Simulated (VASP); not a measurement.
# AlAs in VASP: single point with PBE+D3(BJ)

Aim: the single point of AlAs with PBE+D3(BJ).

Program: VASP 6.6.1. These are calculated values, not measurements. Logs are shortened: lines on timing, memory, paths and dates and some standing lists are left out, and cuts for length are marked.

### Step 1. The cell of the first run

The cell holds a slab with vacuum, 4 atoms: a = 4.038 Å, b = 4.038 Å, c = 18.417 Å, α = 90.00°, β = 90.00°, γ = 120.00°.

### Step 2. Single point, PBE+D3(BJ)

INCAR

```
SYSTEM = AlAs
  ALGO = Normal
  DIPOL = 0.5 0.5 0.382
  EDIFF = 1E-6
  ENCUT = 400
  GGA = PE
  GGA_COMPAT = .FALSE.
  IDIPOL = 3
  ISIF = 2
  ISMEAR = 0
  IVDW = 12
  LASPH = .TRUE.
  LCHARG = .TRUE.
  LDIPOL = .TRUE.
  LELF = .TRUE.
  LREAL = .FALSE.
  LVACPOTAV = .TRUE.
  LVHAR = .TRUE.
  LWAVE = .FALSE.
  NBANDS = 16
  NELM = 120
  NELMDL = -8
  PREC = Accurate
  SIGMA = 0.05
```

KPOINTS

```
k-points
0
G
  9 9 1
  0 0 0
```

POSCAR

```
AlAs
1.0
    4.0381638309      0.0000000000      0.0000000000
   -2.0190819154      3.4971524622      0.0000000000
    0.0000000000      0.0000000000     18.4172773539
Al As
2 2
Direct
    0.3333333333      0.6666666667      0.2692384212
    0.0000000000      1.0000000000      0.5205588844
    0.6666666667      0.3333333333      0.2443357894
    0.3333333333      0.6666666667      0.4956562526
```

Potentials or basis: VASP PAW PBE potentials, release 64 (Al, As).

Started as:

```bash
$ cat potpaw_PBE.64/Al/POTCAR potpaw_PBE.64/As/POTCAR > POTCAR
$ mpirun -np 1 vasp_std > vasp.out
```

OUTCAR:

```text
SYSTEM = AlAs
   EDIFF = 1E-6
   ENCUT = 400
   GGA = PE
   ISIF = 2
   ISMEAR = 0
   IVDW = 12
   LASPH = .TRUE.
   LREAL = .FALSE.
   NELM = 120
   NELMDL = -8
   PREC = Accurate
 IVDW          = 12

 ion  position               nearest neighbor table
   1  0.333  0.667  0.269-   3 2.38   3 2.38   3 2.38
   2  0.000  0.000  0.521-   4 2.38   4 2.38   4 2.38
   3  0.667  0.333  0.244-   1 2.38   1 2.38   1 2.38
   4  0.333  0.667  0.496-   2 2.38   2 2.38   2 2.38

  LATTYP: Found a hexagonal cell.
 ALAT       =     4.0381638309
 C/A-ratio  =     4.5608048918

  Lattice vectors:

 A1 = (   4.0381638309,   0.0000000000,   0.0000000000)
 A2 = (  -2.0190819154,   3.4971524622,   0.0000000000)
 A3 = (   0.0000000000,   0.0000000000,  18.4172773539)

Analysis of symmetry for initial positions (statically):
=====================================================================
 Subroutine PRICEL returns:
 Original cell was already a primitive cell.

 Routine SETGRP: Setting up the symmetry group for a
 hexagonal supercell.

 Subroutine GETGRP returns: Found  6 space group operations
 (whereof  6 operations were pure point group operations)
 out of a pool of 24 trial point group operations.

The static configuration has the point symmetry C_3v.

Analysis of symmetry for dynamics (positions and initial velocities):
=====================================================================
 Subroutine PRICEL returns:
 Original cell was already a primitive cell.

 Routine SETGRP: Setting up the symmetry group for a
 hexagonal supercell.

 Subroutine GETGRP returns: Found  6 space group operations
 (whereof  6 operations were pure point group operations)
 out of a pool of 24 trial point group operations.

The dynamic configuration has the point symmetry C_3v.

 Subroutine INISYM returns: Found  6 space group operations
 (whereof  6 operations are pure point group operations),
 and found     1 'primitive' translations

----------------------------------------------------------------------------------------

                                     Primitive cell

  volume of cell :     260.0902

  direct lattice vectors                    reciprocal lattice vectors
     4.038163831  0.000000000  0.000000000     0.247637303  0.142973464  0.000000000
    -2.019081915  3.497152462  0.000000000     0.000000000  0.285946927  0.000000000
     0.000000000  0.000000000 18.417277354     0.000000000  0.000000000  0.054296842

  length of vectors
     4.038163831  4.038163831 18.417277354     0.285946927  0.285946927  0.054296842

  position of ions in fractional coordinates (direct lattice)
     0.333333333  0.666666667  0.269238421
     0.000000000  0.000000000  0.520558884
     0.666666667  0.333333333  0.244335789
     0.333333333  0.666666667  0.495656253

  ion indices of the primitive-cell ions
   primitive index   ion index
                 1           1
                 2           2
                 3           3
                 4           4

----------------------------------------------------------------------------------------

 KPOINTS: k-points

Automatic generation of k-mesh.
 Grid dimensions read from file:
 generate k-points for:    9    9    1

 Generating k-lattice:

  Cartesian coordinates                     Fractional coordinates (reciprocal lattice)
     0.027515256  0.015885940  0.000000000     0.111111111  0.000000000  0.000000000
     0.000000000  0.031771881  0.000000000     0.000000000  0.111111111  0.000000000
     0.000000000  0.000000000  0.054296842     0.000000000  0.000000000  1.000000000

  Length of vectors
     0.031771881  0.031771881  0.054296842

  Shift w.r.t. Gamma in fractional coordinates (k-lattice)
     0.000000000  0.000000000  0.000000000

 Subroutine IBZKPT returns following result:
 ===========================================

 Found     12 irreducible k-points:

 Following reciprocal coordinates:
            Coordinates               Weight
  0.000000  0.000000  0.000000      1.000000
  0.111111 -0.000000  0.000000      6.000000
  0.222222 -0.000000  0.000000      6.000000
  0.333333  0.000000  0.000000      6.000000
  0.444444 -0.000000  0.000000      6.000000
  0.111111  0.111111  0.000000      6.000000
  0.222222  0.111111  0.000000     12.000000
  0.333333  0.111111  0.000000     12.000000
  0.444444  0.111111  0.000000      6.000000
  0.222222  0.222222  0.000000      6.000000
  0.333333  0.222222  0.000000     12.000000
  0.333333  0.333333  0.000000      2.000000
   k-points           NKPTS =     12   k-points in BZ     NKDIM =     12   number of bands    NBANDS=     16
   number of dos      NEDOS =    301   number of ions     NIONS =      4
   total plane-waves  NPLWV =  94080
   dimension x,y,z NGX =    28 NGY =   28 NGZ =  120
   dimension x,y,z NGXF=    56 NGYF=   56 NGZF=  240
   ions per type =               2   2
   NGX,Y,Z   is equivalent  to a cutoff of  11.53, 11.53, 10.83 a.u.
   NGXF,Y,Z  is equivalent  to a cutoff of  23.05, 23.05, 21.66 a.u.
 SYSTEM =  AlAs
   PREC   = accura    normal or accurate (medium, high low for compatibility)
   ISTART =      0    job   : 0-new  1-cont  2-samecut
   ICHARG =      2    charge: 1-file 2-atom 10-const
   ISPIN  =      1    spin polarized calculation?
   LNONCOLLINEAR =      F non collinear calculations
   LSORBIT =      F    spin-orbit coupling
   LASPH  =      T    aspherical Exc in radial PAW
   ENCUT  =  400.0 eV  29.40 Ry    5.42 a.u.   6.59  6.59 30.03*2*pi/ulx,y,z
   NELM   =    120;   NELMIN=  2; NELMDL= -8     # of ELM steps
   EDIFF  = 0.1E-05   stopping-criterion for ELM
   LREAL  =      F    real-space projection
   EDIFFG = 0.1E-04   stopping-criterion for IOM
   NSW    =      0    number of steps for IOM
   IBRION =     -1    ionic relax: 0-MD 1-quasi-New 2-CG
   NFREE  =      0    steps in history (QN), initial steepest desc. (CG)
   ISIF   =      2    stress and relaxation
   ISYM   =      2    0-nonsym 1-usesym 2-fastsym
   POTIM  = 0.5000    time-step for ionic-motion
   TEBEG  =    0.0;   TEEND  =   0.0 temperature during run
   PSTRESS=    0.0 pullay stress
   NELECT =      16.0000    total number of electrons
   NUPDOWN=      -1.0000    fix difference up-down
   EMIN   =  10.00;   EMAX   =-10.00  energy-range for DOS
   EFERMI =   0.00;   METHOD = LEGACY
   ISMEAR =     0;   SIGMA  =   0.05  broadening in eV -4-tet -1-fermi 0-gaus
   EFERMI_NEDOS =   21; number of points for ismear=-14 and -15
   IALGO  =     38    algorithm
   IMIX   =      4    mixing-type and parameters
     AMIX     =   0.40;   BMIX     =  1.00
     AMIX_MAG =   1.60;   BMIX_MAG =  1.00
  volume/ion in A,a.u.               =      65.02       438.79
  Fermi-wavevector in a.u.,A,eV,Ry     =   0.646259  1.221253  5.682489  0.417651
  Thomas-Fermi vector in A             =   1.714184
   LORBIT       =      0    0 simple, 1 ext, 2 COOP (PROOUT), +10 PAW based schemes
   GGA     = PE    functional components
   LHFCALC =     F    Hartree Fock is set to
   AEXX    =    0.0000 exact exchange contribution
   IVDW    =    12    specifies the selected vdW correction
   LEPSILON=     F    determine dielectric tensor
   LRPA    =     F    only Hartree local field effects (RPA)
 non-spin polarized calculation
 Gauss-broadening in eV      SIGMA  =   0.05
  energy-cutoff  :      400.00
  volume of cell :      260.09
 maximum number of plane-waves:      4789
 NGX is ok and might be reduce to    28
   NGX = 13   NGY = 13   NGZ = 61

 number of electron      16.0000000 magnetization

 dipolmoment           0.000000      0.000000     -0.142000 electrons x Angstroem

 Free energy of the ion-electron system (eV)
  ---------------------------------------------------
  ext. energy  EPLUGINS =         0.00000000
  ---------------------------------------------------
  free energy    TOTEN  =       -16.80484081 eV

  energy without entropy =      -16.80484081  energy(sigma->0) =      -16.80484081

 E-fermi :  -1.3583     XC(G=0):  -4.1515

 val. band max:       -1.5877065045   @ k =   0.3333   0.3333   0.0000
 cond. band min:      -0.7428282713   @ k =   0.0000   0.0000   0.0000
 fundamental gap:      0.8448782332
 Fermi energy:        -1.3583069847

 k-point     1 :       0.0000    0.0000    0.0000
  band No.  band energies     occupation
      1     -13.4514      2.00000
      2     -12.4496      2.00000
      3      -4.7636      2.00000
      4      -3.5467      2.00000
      5      -3.1023      2.00000
      6      -3.1023      2.00000
[... 8 lines left out ...]
     15       3.0669      0.00000
     16       3.1972      0.00000

 k-point     2 :       0.1111   -0.0000    0.0000
  band No.  band energies     occupation
      1     -13.3524      2.00000
      2     -12.3505      2.00000
      3      -4.7237      2.00000
      4      -3.9929      2.00000
      5      -3.4760      2.00000
      6      -3.2741      2.00000
[... 8 lines left out ...]
     15       3.0230      0.00000
     16       3.2555      0.00000

 k-point     3 :       0.2222   -0.0000    0.0000
  band No.  band energies     occupation
      1     -13.0748      2.00000
      2     -12.0724      2.00000
      3      -5.6010      2.00000
      4      -4.6494      2.00000
      5      -4.0880      2.00000
      6      -3.6406      2.00000
[... 8 lines left out ...]
     15       3.7422      0.00000
     16       3.8386      0.00000
[... 134 lines left out ...]
 k-point    11 :       0.3333    0.2222    0.0000
  band No.  band energies     occupation
      1     -12.2463      2.00000
      2     -11.2417      2.00000
      3      -7.4627      2.00000
      4      -6.4740      2.00000
      5      -5.3983      2.00000
      6      -4.4072      2.00000
[... 8 lines left out ...]
     15       4.2423      0.00000
     16       4.7434      0.00000

 k-point    12 :       0.3333    0.3333    0.0000
  band No.  band energies     occupation
      1     -12.1532      2.00000
      2     -11.1483      2.00000
      3      -7.4895      2.00000
      4      -6.5005      2.00000
      5      -5.7769      2.00000
      6      -4.7868      2.00000
[... 8 lines left out ...]
     15       4.5762      0.00000
     16       4.8998      0.00000

------------------------ aborting loop because EDIFF is reached ----------------------------------------

 Edisp (eV)   -0.66608

 E8    (eV) :    -0.2971

  FORCE on cell =-STRESS in cart. coord.  units (eV):
  Direction    XX          YY          ZZ          XY          YZ          ZX
  --------------------------------------------------------------------------------------
  -------------------------------------------------------------------------------------
  Total       0.11086     0.11086    -0.79756     0.00000     0.00000     0.00000
  in kB       0.68288     0.68288    -4.91307     0.00000     0.00000     0.00000
  external pressure =       -1.18 kB  Pullay stress =        0.00 kB

 VOLUME and BASIS-vectors are now :
 -----------------------------------------------------------------------------
  energy-cutoff  :      400.00
  volume of cell :      260.09
      direct lattice vectors                 reciprocal lattice vectors
     4.038163831  0.000000000  0.000000000     0.247637303  0.142973464  0.000000000
    -2.019081915  3.497152462  0.000000000     0.000000000  0.285946927  0.000000000
     0.000000000  0.000000000 18.417277354     0.000000000  0.000000000  0.054296842

 POSITION                                       TOTAL-FORCE (eV/Angst)
 -----------------------------------------------------------------------------------
     -0.00000      2.33143      4.95864         0.000000     -0.000000      0.151209
      0.00000      0.00000      9.58728         0.000000     -0.000000     -0.050517
      2.01908      1.16572      4.50000         0.000000     -0.000000      0.027025
     -0.00000      2.33143      9.12864        -0.000000      0.000000     -0.127717
 -----------------------------------------------------------------------------------
    total drift:                                0.000000     -0.000000     -0.000052

  FREE ENERGIE OF THE ION-ELECTRON SYSTEM (eV)
  ---------------------------------------------------
  free  energy   TOTEN  =       -17.4709225012 eV

  energy  without entropy=      -17.4709225012  energy(sigma->0) =      -17.47092250

 vacuum level on the upper side and lower side of the slab         2.212         4.031
```

Run time: 69 s. Hardware: 1 thread of Intel Xeon 8481C, shared host; peak memory 0.3 GiB.

Results:

| Quantity | Value |
| --- | --- |
| Free energy | -17.4709 eV |
| Largest force | 0.151 eV/Å |
| Band gap on the k mesh | 0.84 eV (least direct gap 1.15 eV) |
| Dispersion energy per atom | -0.167 eV |

Forces on the atoms (eV/Å):
```
Al   0.000  0.000  0.151
Al   0.000  0.000 -0.051
As   0.000  0.000  0.027
As   0.000  0.000 -0.128
```
